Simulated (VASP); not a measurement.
Co:

```
Co
1.0
     2.47152    0.00000    0.00000
    -1.23576    2.14040    0.00000
     0.00000    0.00000    4.02711
Co
2
Cartesian
  0.0000 1.4269 1.0068
  1.2358 0.7135 3.0203
```

Base run:

```yaml
Program: VASP 6.6.1
Functional: r2SCAN
Potentials_or_basis: VASP PAW PBE potentials, release 64 (Co)
Cutoff: 520 eV
k_mesh: 15 × 15 × 8
Occupations: fermi-dirac, width 0.2 eV
Spin: collinear spin, ferromagnetic start
Starting_moments: "[1.891, 1.891] μB"
```

Its results: pressure 0.4 GPa; net moment 3.48 μB per cell; site moments Co +1.80 μB.

Q: The run is repeated on the same cell with these changes: occupations from fermi-dirac, width 0.2 eV to gaussian, width 0.2 eV. What comes out?

A: Pressure -1.1 GPa; net moment 3.43 μB per cell; site moments Co +1.78 μB.

Caveats: the PAW data sets were made with another functional, which shifts forces and pressure a little.

Timing: of two timed runs behind this (r2SCAN single point; inputs of 2 atoms), the shorter took 3.4 min of wall time and the longer 6.2 min, on one MPI rank of Intel Xeon 8481C or virtual AMD Turin. Launch command: `mpirun -np 1 vasp_std > vasp.out`. The hosts were shared with other jobs.
